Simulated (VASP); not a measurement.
# C (Fd-3m) in VASP: further runs

The runs below take C through relaxation of cell and atoms, with PBE.

Everything below comes from runs of VASP 6.6.1. Logs are shortened: lines on timing, memory, paths and dates and some standing lists are left out, and cuts for length are marked.

### Step 1. The cell of the first run

The structure is cubic, space group Fd-3m (No. 227). The conventional cell has a = 3.567 Å, b = 3.567 Å, c = 3.567 Å, α = 90.00°, β = 90.00°, γ = 90.00°. Within 2.1 Å of C (site symmetry -43m) lie 4 C at 1.54 Å.

### Step 2. Relaxation of cell and atoms, PBE, target pressure 2 GPa, at which the enthalpy is minimised

INCAR reads:

```
  PREC = Accurate
  ENCUT = 600
  EDIFF = 1E-7
  ISMEAR = 0
  SIGMA = 0.01
  LREAL = False
  LASPH = True
  NELM = 120
  ALGO = Normal
  ISIF = 3
  LWAVE = False
  LCHARG = False
  GGA = PE
  IBRION = 2
  NSW = 100
  EDIFFG = -0.03
  PSTRESS = 20.0
  GGA_COMPAT = False
  NELMIN = 4
```

KPOINTS reads:

```
Automatic mesh
0
Gamma
  9 9 9
```

POSCAR reads:

```
C
1.0
    0.0000000000      1.7833700000      1.7833700000
    1.7833700000      0.0000000000      1.7833700000
    1.7833700000      1.7833700000      0.0000000000
C
2
Direct
    0.5000000000      0.5000000000      0.5000000000
    0.7500000000      0.7500000000      0.7500000000
```

Potentials or basis: VASP PAW PBE potentials, release 64 (C).

The run is started by

```
$ cat potpaw_PBE.64/C/POTCAR > POTCAR
$ mpirun -np 1 vasp_std > vasp.out
```

OUTCAR:

```text
PREC = Accurate
   ENCUT = 600
   EDIFF = 1E-7
   ISMEAR = 0
   LREAL = False
   LASPH = True
   NELM = 120
   ISIF = 3
   GGA = PE
   IBRION = 2
   NSW = 100
   EDIFFG = -0.03
   PSTRESS = 20.0
   NELMIN = 4

 ion  position               nearest neighbor table
   1  0.500  0.500  0.500-   2 1.54   2 1.54   2 1.54   2 1.54
   2  0.750  0.750  0.750-   1 1.54   1 1.54   1 1.54   1 1.54

  LATTYP: Found a face centered cubic cell.
 ALAT       =     3.5667400000

  Lattice vectors:

 A1 = (   0.0000000000,   1.7833700000,   1.7833700000)
 A2 = (   1.7833700000,   0.0000000000,   1.7833700000)
 A3 = (   1.7833700000,   1.7833700000,   0.0000000000)

Analysis of symmetry for initial positions (statically):
=====================================================================
 Subroutine PRICEL returns:
 Original cell was already a primitive cell.

 Routine SETGRP: Setting up the symmetry group for a
 face centered cubic supercell.

 Subroutine GETGRP returns: Found 48 space group operations
 (whereof 24 operations were pure point group operations)
 out of a pool of 48 trial point group operations.

The static configuration has the point symmetry T_d .
 The point group associated with its full space group is O_h .

Analysis of symmetry for dynamics (positions and initial velocities):
=====================================================================
 Subroutine PRICEL returns:
 Original cell was already a primitive cell.

 Routine SETGRP: Setting up the symmetry group for a
 face centered cubic supercell.

 Subroutine GETGRP returns: Found 48 space group operations
 (whereof 24 operations were pure point group operations)
 out of a pool of 48 trial point group operations.

The dynamic configuration has the point symmetry T_d .
 The point group associated with its full space group is O_h .

 Subroutine INISYM returns: Found 48 space group operations
 (whereof 24 operations are pure point group operations),
 and found     1 'primitive' translations

----------------------------------------------------------------------------------------

                                     Primitive cell

  volume of cell :      11.3437

  direct lattice vectors                    reciprocal lattice vectors
     0.000000000  1.783370000  1.783370000    -0.280368067  0.280368067  0.280368067
     1.783370000  0.000000000  1.783370000     0.280368067 -0.280368067  0.280368067
     1.783370000  1.783370000  0.000000000     0.280368067  0.280368067 -0.280368067

  length of vectors
     2.522066041  2.522066041  2.522066041     0.485611737  0.485611737  0.485611737

  position of ions in fractional coordinates (direct lattice)
     0.500000000  0.500000000  0.500000000
     0.750000000  0.750000000  0.750000000

  ion indices of the primitive-cell ions
   primitive index   ion index
                 1           1
                 2           2

----------------------------------------------------------------------------------------

 KPOINTS: Automatic mesh

Automatic generation of k-mesh.
 Grid dimensions read from file:
 generate k-points for:    9    9    9

 Generating k-lattice:

  Cartesian coordinates                     Fractional coordinates (reciprocal lattice)
    -0.031152007  0.031152007  0.031152007     0.111111111  0.000000000  0.000000000
     0.031152007 -0.031152007  0.031152007     0.000000000  0.111111111  0.000000000
     0.031152007  0.031152007 -0.031152007     0.000000000  0.000000000  0.111111111

  Length of vectors
     0.053956860  0.053956860  0.053956860

  Shift w.r.t. Gamma in fractional coordinates (k-lattice)
     0.000000000  0.000000000  0.000000000

 Subroutine IBZKPT returns following result:
 ===========================================

 Found     35 irreducible k-points:

 Following reciprocal coordinates:
            Coordinates               Weight
  0.000000  0.000000  0.000000      1.000000
  0.111111  0.000000  0.000000      8.000000
  0.222222  0.000000  0.000000      8.000000
  0.333333  0.000000  0.000000      8.000000
  0.444444  0.000000  0.000000      8.000000
  0.111111  0.111111  0.000000      6.000000
[... 16 lines left out ...]
 -0.333333  0.333333  0.000000     12.000000
  0.444444  0.444444  0.000000      6.000000
 [... further k-points ...]
   k-points           NKPTS =     35   k-points in BZ     NKDIM =     35   number of bands    NBANDS=      8
   number of dos      NEDOS =    301   number of ions     NIONS =      2
   total plane-waves  NPLWV =   8000
   dimension x,y,z NGX =    20 NGY =   20 NGZ =   20
   dimension x,y,z NGXF=    40 NGYF=   40 NGZF=   40
   ions per type =               2
   NGX,Y,Z   is equivalent  to a cutoff of  13.18, 13.18, 13.18 a.u.
   NGXF,Y,Z  is equivalent  to a cutoff of  26.37, 26.37, 26.37 a.u.
 SYSTEM =  unknown system
   PREC   = accura    normal or accurate (medium, high low for compatibility)
   ISTART =      0    job   : 0-new  1-cont  2-samecut
   ICHARG =      2    charge: 1-file 2-atom 10-const
   ISPIN  =      1    spin polarized calculation?
   LNONCOLLINEAR =      F non collinear calculations
   LSORBIT =      F    spin-orbit coupling
   LASPH  =      T    aspherical Exc in radial PAW
   ENCUT  =  600.0 eV  44.10 Ry    6.64 a.u.   5.04  5.04  5.04*2*pi/ulx,y,z
   NELM   =    120;   NELMIN=  4; NELMDL= -5     # of ELM steps
   EDIFF  = 0.1E-06   stopping-criterion for ELM
   LREAL  =      F    real-space projection
   EDIFFG = -.3E-01   stopping-criterion for IOM
   NSW    =    100    number of steps for IOM
   IBRION =      2    ionic relax: 0-MD 1-quasi-New 2-CG
   NFREE  =      1    steps in history (QN), initial steepest desc. (CG)
   ISIF   =      3    stress and relaxation
   ISYM   =      2    0-nonsym 1-usesym 2-fastsym
   POTIM  = 0.5000    time-step for ionic-motion
   TEBEG  =    0.0;   TEEND  =   0.0 temperature during run
   PSTRESS=   20.0 pullay stress
   NELECT =       8.0000    total number of electrons
   NUPDOWN=      -1.0000    fix difference up-down
   EMIN   =  10.00;   EMAX   =-10.00  energy-range for DOS
   EFERMI =   0.00;   METHOD = LEGACY
   ISMEAR =     0;   SIGMA  =   0.01  broadening in eV -4-tet -1-fermi 0-gaus
   EFERMI_NEDOS =   21; number of points for ismear=-14 and -15
   IALGO  =     38    algorithm
   IMIX   =      4    mixing-type and parameters
     AMIX     =   0.40;   BMIX     =  1.00
     AMIX_MAG =   1.60;   BMIX_MAG =  1.00
  volume/ion in A,a.u.               =       5.67        38.28
  Fermi-wavevector in a.u.,A,eV,Ry     =   1.457203  2.753714 28.891161  2.123440
  Thomas-Fermi vector in A             =   2.574032
   LORBIT       =      0    0 simple, 1 ext, 2 COOP (PROOUT), +10 PAW based schemes
   GGA     = PE    functional components
   LHFCALC =     F    Hartree Fock is set to
   AEXX    =    0.0000 exact exchange contribution
   IVDW    =     0    specifies the selected vdW correction
   LEPSILON=     F    determine dielectric tensor
   LRPA    =     F    only Hartree local field effects (RPA)
 conjugate gradient relaxation of ions
 non-spin polarized calculation
 Gauss-broadening in eV      SIGMA  =   0.01
  energy-cutoff  :      600.00
  volume of cell :       11.34
 maximum number of plane-waves:       385
   NGX =  9   NGY =  9   NGZ =  9

 number of electron       7.9999999 magnetization

 Free energy of the ion-electron system (eV)
  ---------------------------------------------------
  ext. energy  EPLUGINS =         0.00000000
  ---------------------------------------------------
  free energy    TOTEN  =       -18.18982491 eV

  energy without entropy =      -18.18982491  energy(sigma->0) =      -18.18982491

 E-fermi :   9.9010     XC(G=0): -13.2506

 val. band max:        9.7286401027   @ k =   0.0000   0.0000   0.0000
 cond. band min:      13.8821017577   @ k =   0.3333   0.3333   0.0000
 fundamental gap:      4.1534616550
 Fermi energy:         9.9010490901

 k-point     1 :       0.0000    0.0000    0.0000
  band No.  band energies     occupation
      1     -11.7479      2.00000
      2       9.7286      2.00000
      3       9.7286      2.00000
      4       9.7286      2.00000
      5      15.3188      0.00000
      6      15.3188      0.00000
      7      15.3188      0.00000
      8      23.0600      0.00000

 k-point     2 :       0.1111    0.0000    0.0000
  band No.  band energies     occupation
      1     -11.4064      2.00000
      2       7.7327      2.00000
      3       9.1931      2.00000
      4       9.1931      2.00000
      5      16.0228      0.00000
      6      16.0228      0.00000
      7      16.4158      0.00000
      8      23.3512      0.00000

 k-point     3 :       0.2222    0.0000    0.0000
  band No.  band energies     occupation
      1     -10.3895      2.00000
      2       4.0883      2.00000
      3       8.2126      2.00000
      4       8.2126      2.00000
      5      17.2650      0.00000
      6      17.2650      0.00000
      7      17.6656      0.00000
      8      24.1341      0.00000

 k-point     4 :       0.3333    0.0000    0.0000
  band No.  band energies     occupation
      1      -8.7324      2.00000
      2       0.3588      2.00000
      3       7.4093      2.00000
      4       7.4093      2.00000
      5      18.0050      0.00000
      6      18.0050      0.00000
      7      18.2981      0.00000
      8      24.9782      0.00000

 k-point     5 :       0.4444    0.0000    0.0000
  band No.  band energies     occupation
      1      -6.6218      2.00000
      2      -2.8556      2.00000
      3       6.9827      2.00000
      4       6.9827      2.00000
      5      18.1792      0.00000
      6      18.1792      0.00000
      7      18.5476      0.00000
      8      25.3847      0.00000

 k-point     6 :       0.1111    0.1111    0.0000
  band No.  band energies     occupation
      1     -11.2927      2.00000
      2       8.2829      2.00000
      3       8.2829      2.00000
      4       8.6655      2.00000
      5      14.9860      0.00000
      6      17.1530      0.00000
      7      17.1530      0.00000
      8      23.1332      0.00000

 k-point     7 :       0.2222    0.1111    0.0000
  band No.  band energies     occupation
      1     -10.5011      2.00000
      2       5.3749      2.00000
      3       7.2245      2.00000
      4       8.0982      2.00000
      5      15.5097      0.00000
      6      18.5648      0.00000
      7      18.6199      0.00000
      8      22.9066      0.00000
[... 133 lines left out ...]
 k-point    20 :       0.3333    0.3333    0.0000
  band No.  band energies     occupation
      1      -7.7277      2.00000
      2       2.5505      2.00000
      3       4.4180      2.00000
      4       4.4180      2.00000
      5      13.8821      0.00000
      6      17.4713      0.00000
      7      23.7716      0.00000
      8      23.7716      0.00000

 k-point    21 :       0.4444    0.3333    0.0000
  band No.  band energies     occupation
      1      -6.1285      2.00000
      2       0.5284      2.00000
      3       3.0576      2.00000
      4       4.0531      2.00000
      5      14.5939      0.00000
      6      17.1325      0.00000
      7      24.6317      0.00000
      8      24.7606      0.00000

 k-point    22 :      -0.4444    0.3333    0.0000
  band No.  band energies     occupation
      1      -4.1459      2.00000
      2      -1.4349      2.00000
      3       1.1801      2.00000
      4       4.2753      2.00000
      5      15.2921      0.00000
      6      19.6457      0.00000
      7      24.1752      0.00000
      8      24.9810      0.00000

 k-point    23 :      -0.3333    0.3333    0.0000
  band No.  band energies     occupation
      1      -4.3256      2.00000
      2      -1.2080      2.00000
      3       0.3529      2.00000
      4       5.0432      2.00000
      5      16.0793      0.00000
      6      22.6449      0.00000
      7      23.2634      0.00000
      8      24.7202      0.00000

 k-point    24 :       0.4444    0.4444    0.0000
  band No.  band energies     occupation
      1      -4.7540      2.00000
      2      -1.2103      2.00000
      3       3.5415      2.00000
      4       3.5415      2.00000
      5      14.0674      0.00000
      6      15.1744      0.00000
      7      26.1631      0.00000
      8      26.1631      0.00000

 [... further k-points ...]

------------------------ aborting loop because EDIFF is reached ----------------------------------------

  FORCE on cell =-STRESS in cart. coord.  units (eV):
  Direction    XX          YY          ZZ          XY          YZ          ZX
  --------------------------------------------------------------------------------------
  -------------------------------------------------------------------------------------
  Total        0.1260229      0.1260229      0.1260229     -0.0000000      0.0000000      0.0000000
  in kB       17.7994166     17.7994166     17.7994166     -0.0000000      0.0000000      0.0000000
  external PRESSURE =      -2.2005834 kB  Pullay stress =      20.0000000 kB

 VOLUME and BASIS-vectors are now :
 -----------------------------------------------------------------------------
  energy-cutoff  :      600.00
  volume of cell :       11.34
      direct lattice vectors                 reciprocal lattice vectors
     0.000000000  1.783370000  1.783370000    -0.280368067  0.280368067  0.280368067
     1.783370000  0.000000000  1.783370000     0.280368067 -0.280368067  0.280368067
     1.783370000  1.783370000  0.000000000     0.280368067  0.280368067 -0.280368067

 POSITION                                       TOTAL-FORCE (eV/Angst)
 -----------------------------------------------------------------------------------
      1.78337      1.78337      1.78337        -0.000000     -0.000000     -0.000000
      2.67505      2.67505      2.67505         0.000000      0.000000      0.000000
 -----------------------------------------------------------------------------------
    total drift:                                0.000000     -0.000000      0.000000

  FREE ENERGIE OF THE ION-ELECTRON SYSTEM (eV)
  ---------------------------------------------------
  free  energy   TOTEN  =       -18.1898249067 eV

  energy  without entropy=      -18.1898249067  energy(sigma->0) =      -18.18982491

  enthalpy is  TOTEN    =       -18.0482214748 eV   P V=        0.1416034318

 reached required accuracy - stopping structural energy minimisation
```

Run time: 3.5 s. Hardware: 1 thread of AMD EPYC 7R43 (Zen 3), shared host; peak memory 0.08 GiB.

What came out:

```yaml
Free_energy: -18.1898 eV
Pressure_after_relaxing: 1.8 GPa
Band_gap_on_the_k_mesh: 4.15 eV (least direct gap 5.59 eV)
```

Final structure:
```xyz
2
Lattice="0.0000 1.7834 1.7834 1.7834 0.0000 1.7834 1.7834 1.7834 0.0000" Properties=species:S:1:pos:R:3 pbc="T T T"
C     1.7834    1.7834    1.7834
C     2.6751    2.6751    2.6751
```

Levels at points of the mesh, in eV from the valence-band top:
| k point | band 2 | band 3 | band 4 | band 5 | band 6 | band 7 |
| --- | --- | --- | --- | --- | --- | --- |
| (0.00, 0.00, 0.00) | 0.00 | 0.00 | 0.00 | 5.59 | 5.59 | 5.59 |

Caveat: the relaxation stopped at its first step, so nothing moved; the cell is relaxed towards a set pressure, so the run minimises the enthalpy, not the energy; an odd mesh through Γ misses points on the zone boundary, where band edges can lie.

### Step 3. Relaxation of cell and atoms, PBE, target pressure 5 GPa, at which the enthalpy is minimised

INCAR reads:

```
SYSTEM = C
ALGO = Normal
EDIFF = 1E-7
EDIFFG = -0.03
ENCUT = 600
GGA = PE
GGA_COMPAT = .False.
IBRION = 2
ISIF = 3
ISMEAR = 0
LASPH = .True.
LCHARG = .False.
LREAL = .False.
LWAVE = .False.
NELM = 120
NELMIN = 4
NSW = 100
PREC = Accurate
PSTRESS = 50.0
SIGMA = 0.01
```

KPOINTS reads:

```
k-points
0
Gamma
  9 9 9
  0 0 0
```

POSCAR is that of step 2.

Potentials or basis: VASP PAW PBE potentials, release 64 (C).

The run is started by

```
$ cat potpaw_PBE.64/C/POTCAR > POTCAR
$ mpirun -np 1 vasp_std > vasp.out
```

Run time: 6.7 s. Hardware: 1 thread of AMD EPYC 7R43 (Zen 3), shared host; peak memory 0.08 GiB.

Results (log left out):

- Free energy: -18.1881 eV
- Relaxed volume: 5.63 Å³/atom
- Relaxed cell: a = 2.516 Å, b = 2.516 Å, c = 2.516 Å, α = 60.00°, β = 60.00°, γ = 60.00°
- Space group after relaxing (to 0.1 Å): Fd-3m (No. 227)
- Energy change on relaxing (the run minimises the enthalpy): +0.9 meV/atom
- Ionic steps: 3
- Pressure after relaxing: 5.0 GPa
- Band gap on the k mesh: 4.17 eV (least direct gap 5.61 eV)

The path:
| step | energy change (eV) | largest force (eV/Å) | pressure (GPa) | volume (Å³) |
| --- | --- | --- | --- | --- |
| 1 | 0.0000 | 0.0000 | 1.78 | 11.34 |
| 2 | 0.0064 | 0.0000 | 9.27 | 11.16 |
| 3 | 0.0017 | 0.0000 | 5.00 | 11.26 |

Final structure:
```cif
data_structure
_symmetry_space_group_name_H-M 'P 1'
_symmetry_Int_Tables_number 1
_cell_length_a 2.5160
_cell_length_b 2.5160
_cell_length_c 2.5160
_cell_angle_alpha 60.000
_cell_angle_beta 60.000
_cell_angle_gamma 60.000
_cell_volume 11.26
loop_
_atom_site_label
_atom_site_type_symbol
_atom_site_fract_x
_atom_site_fract_y
_atom_site_fract_z
_atom_site_occupancy
C1 C 0.50000 0.50000 0.50000 1
C2 C 0.75000 0.75000 0.75000 1
```

Levels at points of the mesh, in eV from the valence-band top:
| k point | band 1 | band 2 | band 3 | band 4 | band 5 | band 6 | band 7 | band 8 |
| --- | --- | --- | --- | --- | --- | --- | --- | --- |
| (0.00, 0.00, 0.00) | -21.57 | 0.00 | 0.00 | 0.00 | 5.61 | 5.61 | 5.61 | 13.50 |

Caveat: the cell is relaxed towards a set pressure, so the run minimises the enthalpy, not the energy; an odd mesh through Γ misses points on the zone boundary, where band edges can lie. A hybrid or GW would open this gap; PBE tends to underestimate it.

(Part 1 of 2 ends here.)
